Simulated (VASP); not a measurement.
# Al2Pt (P4_2/mmc) in VASP: single point with PBE

Aim: the single point of Al2Pt with PBE.

Everything below comes from runs of VASP 6.6.1. Logs are shortened: lines on timing, memory, paths and dates and some standing lists are left out, and cuts for length are marked.

### 1 The cell of the first run

The structure is tetragonal, space group P4_2/mmc (No. 131). Conventional cell: a = 4.759 Å, b = 4.759 Å, c = 5.315 Å, α = 90.00°, β = 90.00°, γ = 90.00°. Within 3.1 Å of Al (site symmetry mmm) lie 2 Pt at 2.38 Å and 4 Al at 2.73 Å. Within 3.7 Å of Al (site symmetry -4m2) lie 6 Al at 2.66 to 2.73 Å and 8 Pt at 3.62 Å. Pt (site symmetry mmm) has 2 Al at 2.38 Å and 2 Pt at 2.66 Å within 3.1 Å.

The cell was generated, and may not be a known phase.

### 2 Single point, PBE

INCAR reads:

```
  ALGO = Normal
  EDIFF = 1E-6
  ENCUT = 500
  GGA = PE
  GGA_COMPAT = False
  ISIF = 2
  ISMEAR = 0
  LASPH = True
  LCHARG = True
  LELF = True
  LREAL = False
  LVHAR = True
  LWAVE = False
  NBANDS = 25
  NELM = 120
  PREC = Accurate
  SIGMA = 0.2
```

KPOINTS reads:

```
k-points
0
Gamma
  4 4 4
```

POSCAR reads:

```
Al2Pt
1.0
    4.7589383326      0.0000000000      0.0000000000
    0.0000000000      4.7589383326      0.0000000000
    0.0000000000      0.0000000000      5.3154516571
Al Pt
4 2
Direct
    0.0000000000      0.5000000000      0.0000000000
    0.5000000000      0.0000000000      0.5000000000
    0.0000000000      0.0000000000      0.7500000000
    0.0000000000      0.0000000000      0.2500000000
    0.5000000000      0.5000000000      0.0000000000
    0.5000000000      0.5000000000      0.5000000000
```

Potentials or basis: VASP PAW PBE potentials, release 64 (Al, Pt).

The run is started by

```sh
$ cat potpaw_PBE.64/Al/POTCAR potpaw_PBE.64/Pt/POTCAR > POTCAR
$ mpirun -np 1 vasp_std > vasp.out
```

OUTCAR:

```text
EDIFF = 1E-6
   ENCUT = 500
   GGA = PE
   ISIF = 2
   ISMEAR = 0
   LASPH = True
   LREAL = False
   NELM = 120
   PREC = Accurate

 ion  position               nearest neighbor table
   1  0.000  0.500  0.000-   5 2.38   5 2.38   3 2.73   3 2.73   4 2.73   4 2.73
   2  0.500  0.000  0.500-   6 2.38   6 2.38   3 2.73   4 2.73   3 2.73   4 2.73
   3  0.000  0.000  0.750-   4 2.66   4 2.66   1 2.73   2 2.73   1 2.73   2 2.73
   4  0.000  0.000  0.250-   3 2.66   3 2.66   1 2.73   2 2.73   1 2.73   2 2.73
   5  0.500  0.500  0.000-   1 2.38   1 2.38   6 2.66   6 2.66
   6  0.500  0.500  0.500-   2 2.38   2 2.38   5 2.66   5 2.66

  LATTYP: Found a simple tetragonal cell.
 ALAT       =     4.7589383326
 C/A-ratio  =     1.1169406463

  Lattice vectors:

 A1 = (   4.7589383326,   0.0000000000,   0.0000000000)
 A2 = (   0.0000000000,   4.7589383326,   0.0000000000)
 A3 = (   0.0000000000,   0.0000000000,   5.3154516571)

Analysis of symmetry for initial positions (statically):
=====================================================================
 Subroutine PRICEL returns:
 Original cell was already a primitive cell.

 Routine SETGRP: Setting up the symmetry group for a
 simple tetragonal supercell.

 Subroutine GETGRP returns: Found 16 space group operations
 (whereof  8 operations were pure point group operations)
 out of a pool of 16 trial point group operations.

The static configuration has the point symmetry D_2h.
 The point group associated with its full space group is D_4h.

Analysis of symmetry for dynamics (positions and initial velocities):
=====================================================================
 Subroutine PRICEL returns:
 Original cell was already a primitive cell.

 Routine SETGRP: Setting up the symmetry group for a
 simple tetragonal supercell.

 Subroutine GETGRP returns: Found 16 space group operations
 (whereof  8 operations were pure point group operations)
 out of a pool of 16 trial point group operations.

The dynamic configuration has the point symmetry D_2h.
 The point group associated with its full space group is D_4h.

 Subroutine INISYM returns: Found 16 space group operations
 (whereof  8 operations are pure point group operations),
 and found     1 'primitive' translations

----------------------------------------------------------------------------------------

                                     Primitive cell

  volume of cell :     120.3817

  direct lattice vectors                    reciprocal lattice vectors
     4.758938333  0.000000000  0.000000000     0.210130901  0.000000000  0.000000000
     0.000000000  4.758938333  0.000000000     0.000000000  0.210130901  0.000000000
     0.000000000  0.000000000  5.315451657     0.000000000  0.000000000  0.188130768

  length of vectors
     4.758938333  4.758938333  5.315451657     0.210130901  0.210130901  0.188130768

  position of ions in fractional coordinates (direct lattice)
     0.000000000  0.500000000  0.000000000
     0.500000000  0.000000000  0.500000000
     0.000000000  0.000000000  0.750000000
     0.000000000  0.000000000  0.250000000
     0.500000000  0.500000000  0.000000000
     0.500000000  0.500000000  0.500000000

  ion indices of the primitive-cell ions
   primitive index   ion index
                 1           1
                 2           2
                 3           3
                 4           4
                 5           5
                 6           6

----------------------------------------------------------------------------------------

 KPOINTS: k-points

Automatic generation of k-mesh.
 Grid dimensions read from file:
 generate k-points for:    4    4    4

 Generating k-lattice:

  Cartesian coordinates                     Fractional coordinates (reciprocal lattice)
     0.052532725  0.000000000  0.000000000     0.250000000  0.000000000  0.000000000
     0.000000000  0.052532725  0.000000000     0.000000000  0.250000000  0.000000000
     0.000000000  0.000000000  0.047032692     0.000000000  0.000000000  0.250000000

  Length of vectors
     0.052532725  0.052532725  0.047032692

  Shift w.r.t. Gamma in fractional coordinates (k-lattice)
     0.000000000  0.000000000  0.000000000

 Subroutine IBZKPT returns following result:
 ===========================================

 Found     18 irreducible k-points:

 Following reciprocal coordinates:
            Coordinates               Weight
  0.000000  0.000000  0.000000      1.000000
  0.250000  0.000000  0.000000      4.000000
  0.500000  0.000000  0.000000      2.000000
  0.250000  0.250000  0.000000      4.000000
  0.500000  0.250000  0.000000      4.000000
  0.500000  0.500000  0.000000      1.000000
[... 10 lines left out ...]
  0.500000  0.250000  0.500000      4.000000
  0.500000  0.500000  0.500000      1.000000
   k-points           NKPTS =     18   k-points in BZ     NKDIM =     18   number of bands    NBANDS=     25
   number of dos      NEDOS =    301   number of ions     NIONS =      6
   total plane-waves  NPLWV =  51840
   dimension x,y,z NGX =    36 NGY =   36 NGZ =   40
   dimension x,y,z NGXF=    72 NGYF=   72 NGZF=   80
   ions per type =               4   2
   NGX,Y,Z   is equivalent  to a cutoff of  12.58, 12.58, 12.51 a.u.
   NGXF,Y,Z  is equivalent  to a cutoff of  25.15, 25.15, 25.02 a.u.
 SYSTEM =  unknown system
   PREC   = accura    normal or accurate (medium, high low for compatibility)
   ISTART =      0    job   : 0-new  1-cont  2-samecut
   ICHARG =      2    charge: 1-file 2-atom 10-const
   ISPIN  =      1    spin polarized calculation?
   LNONCOLLINEAR =      F non collinear calculations
   LSORBIT =      F    spin-orbit coupling
   LASPH  =      T    aspherical Exc in radial PAW
   ENCUT  =  500.0 eV  36.75 Ry    6.06 a.u.   8.68  8.68  9.69*2*pi/ulx,y,z
   NELM   =    120;   NELMIN=  2; NELMDL= -5     # of ELM steps
   EDIFF  = 0.1E-05   stopping-criterion for ELM
   LREAL  =      F    real-space projection
   EDIFFG = 0.1E-04   stopping-criterion for IOM
   NSW    =      0    number of steps for IOM
   IBRION =     -1    ionic relax: 0-MD 1-quasi-New 2-CG
   NFREE  =      0    steps in history (QN), initial steepest desc. (CG)
   ISIF   =      2    stress and relaxation
   ISYM   =      2    0-nonsym 1-usesym 2-fastsym
   POTIM  = 0.5000    time-step for ionic-motion
   TEBEG  =    0.0;   TEEND  =   0.0 temperature during run
   PSTRESS=    0.0 pullay stress
   NELECT =      32.0000    total number of electrons
   NUPDOWN=      -1.0000    fix difference up-down
   EMIN   =  10.00;   EMAX   =-10.00  energy-range for DOS
   EFERMI =   0.00;   METHOD = LEGACY
   ISMEAR =     0;   SIGMA  =   0.20  broadening in eV -4-tet -1-fermi 0-gaus
   EFERMI_NEDOS =   21; number of points for ismear=-14 and -15
   IALGO  =     38    algorithm
   IMIX   =      4    mixing-type and parameters
     AMIX     =   0.40;   BMIX     =  1.00
     AMIX_MAG =   1.60;   BMIX_MAG =  1.00
  volume/ion in A,a.u.               =      20.06       135.40
  Fermi-wavevector in a.u.,A,eV,Ry     =   1.052619  1.989162 15.075359  1.108008
  Thomas-Fermi vector in A             =   2.187709
   LORBIT       =      0    0 simple, 1 ext, 2 COOP (PROOUT), +10 PAW based schemes
   GGA     = PE    functional components
   LHFCALC =     F    Hartree Fock is set to
   AEXX    =    0.0000 exact exchange contribution
   IVDW    =     0    specifies the selected vdW correction
   LEPSILON=     F    determine dielectric tensor
   LRPA    =     F    only Hartree local field effects (RPA)
 non-spin polarized calculation
 Gauss-broadening in eV      SIGMA  =   0.20
  energy-cutoff  :      500.00
  volume of cell :      120.38
 maximum number of plane-waves:      3108
 NGX is ok and might be reduce to    36

 number of electron      32.0000003 magnetization

 Free energy of the ion-electron system (eV)
  ---------------------------------------------------
  ext. energy  EPLUGINS =         0.00000000
  ---------------------------------------------------
  free energy    TOTEN  =       -26.21208993 eV

  energy without entropy =      -26.19071607  energy(sigma->0) =      -26.20140300

 E-fermi :   6.1693     XC(G=0): -10.0595

 val. band max:        6.1535664567   @ k =   0.5000   0.0000   0.5000
 cond. band min:       6.2173430581   @ k =   0.5000   0.0000   0.0000
 fundamental gap:      0.0637766015
 Fermi energy:         6.1692700617

 k-point     1 :       0.0000    0.0000    0.0000
  band No.  band energies     occupation
      1      -3.2842      2.00000
      2      -0.2744      2.00000
      3       1.0942      2.00000
      4       2.2841      2.00000
      5       2.2841      2.00000
      6       2.5257      2.00000
[... 17 lines left out ...]
     24      10.9916      0.00000
     25      11.5841      0.00000

 k-point     2 :       0.2500    0.0000    0.0000
  band No.  band energies     occupation
      1      -2.8694      2.00000
      2      -0.2956      2.00000
      3       0.8701      2.00000
      4       1.5718      2.00000
      5       1.7604      2.00000
      6       2.3148      2.00000
[... 17 lines left out ...]
     24      10.6574      0.00000
     25      11.5577      0.00000

 k-point     3 :       0.5000    0.0000    0.0000
  band No.  band energies     occupation
      1      -1.9122      2.00000
      2      -1.4053      2.00000
      3       1.0361      2.00000
      4       1.5245      2.00000
      5       1.7457      2.00000
      6       2.2053      2.00000
[... 17 lines left out ...]
     24      11.2888      0.00000
     25      11.3733      0.00000

 k-point     4 :       0.2500    0.2500    0.0000
  band No.  band energies     occupation
      1      -2.4749      2.00000
      2       0.0755      2.00000
      3       0.3121      2.00000
      4       1.3389      2.00000
      5       1.7870      2.00000
      6       2.0590      2.00000
[... 17 lines left out ...]
     24      10.9524      0.00000
     25      12.0372      0.00000

 k-point     5 :       0.5000    0.2500    0.0000
  band No.  band energies     occupation
      1      -1.6567      2.00000
      2      -0.9045      2.00000
      3       1.0393      2.00000
      4       1.2606      2.00000
      5       1.6734      2.00000
      6       1.7820      2.00000
[... 17 lines left out ...]
     24      11.1950      0.00000
     25      12.1575      0.00000

 k-point     6 :       0.5000    0.5000    0.0000
  band No.  band energies     occupation
      1      -1.2779      2.00000
      2       0.3189      2.00000
      3       0.5178      2.00000
      4       0.5178      2.00000
      5       1.6918      2.00000
      6       1.8488      2.00000
[... 17 lines left out ...]
     24      11.9680      0.00000
     25      12.0650      0.00000
[... 225 lines left out ...]
 k-point    15 :       0.5000    0.0000    0.5000
  band No.  band energies     occupation
      1      -1.1179      2.00000
      2      -0.8903      2.00000
      3      -0.3151      2.00000
      4       1.0677      2.00000
      5       2.6321      2.00000
      6       2.6568      2.00000
[... 17 lines left out ...]
     24      10.9524      0.00000
     25      12.4368      0.00000

 k-point    16 :       0.2500    0.2500    0.5000
  band No.  band energies     occupation
      1      -1.3541      2.00000
      2      -1.3541      2.00000
      3       1.2035      2.00000
      4       1.2035      2.00000
      5       2.5027      2.00000
      6       2.5027      2.00000
[... 17 lines left out ...]
     24      11.0430      0.00000
     25      12.4975      0.00000

 k-point    17 :       0.5000    0.2500    0.5000
  band No.  band energies     occupation
      1      -0.7802      2.00000
      2      -0.3912      2.00000
      3      -0.2038      2.00000
      4       1.2828      2.00000
      5       1.7836      2.00000
      6       2.4755      2.00000
[... 17 lines left out ...]
     24      11.9899      0.00000
     25      12.8368      0.00000

 k-point    18 :       0.5000    0.5000    0.5000
  band No.  band energies     occupation
      1      -0.0761      2.00000
      2      -0.0761      2.00000
      3       0.6610      2.00000
      4       0.6610      2.00000
      5       1.5880      2.00000
      6       1.5880      2.00000
[... 17 lines left out ...]
     24      12.2364      0.00000
     25      13.0001      0.00000

------------------------ aborting loop because EDIFF is reached ----------------------------------------

  FORCE on cell =-STRESS in cart. coord.  units (eV):
  Direction    XX          YY          ZZ          XY          YZ          ZX
  --------------------------------------------------------------------------------------
  -------------------------------------------------------------------------------------
  Total        0.2131098      0.2131098      0.2655326      0.0000000      0.0000000      0.0000000
  in kB        2.8363105      2.8363105      3.5340125      0.0000000      0.0000000      0.0000000
  external PRESSURE =       3.0688778 kB  Pullay stress =       0.0000000 kB

 VOLUME and BASIS-vectors are now :
 -----------------------------------------------------------------------------
  energy-cutoff  :      500.00
  volume of cell :      120.38
      direct lattice vectors                 reciprocal lattice vectors
     4.758938333  0.000000000  0.000000000     0.210130901  0.000000000  0.000000000
     0.000000000  4.758938333  0.000000000     0.000000000  0.210130901  0.000000000
     0.000000000  0.000000000  5.315451657     0.000000000  0.000000000  0.188130768

 POSITION                                       TOTAL-FORCE (eV/Angst)
 -----------------------------------------------------------------------------------
      0.00000      2.37947      0.00000         0.000000      0.000000      0.000000
      2.37947      0.00000      2.65773         0.000000      0.000000      0.000000
      0.00000      0.00000      3.98659        -0.000000     -0.000000      0.000000
      0.00000      0.00000      1.32886         0.000000      0.000000     -0.000000
      2.37947      2.37947      0.00000         0.000000      0.000000      0.000000
      2.37947      2.37947      2.65773         0.000000      0.000000      0.000000
 -----------------------------------------------------------------------------------
    total drift:                                0.000000      0.000000      0.000000

  FREE ENERGIE OF THE ION-ELECTRON SYSTEM (eV)
  ---------------------------------------------------
  free  energy   TOTEN  =       -26.2120899264 eV

  energy  without entropy=      -26.1907160669  energy(sigma->0) =      -26.20140300
```

Run time: 33 s. Hardware: 1 thread of Intel Xeon 8259CL, shared host; peak memory 0.23 GiB.

Results:

- Free energy: -26.2121 eV
- Pressure: 0.3 GPa
- Band gap on the k mesh: zero (bands 16 and 17 overlap by 1.13 eV)

Caveat: spin-orbit coupling is left out, which moves the levels of the heavy elements.

The gap in the log of VASP goes by the Fermi energy; the results here count the filled bands.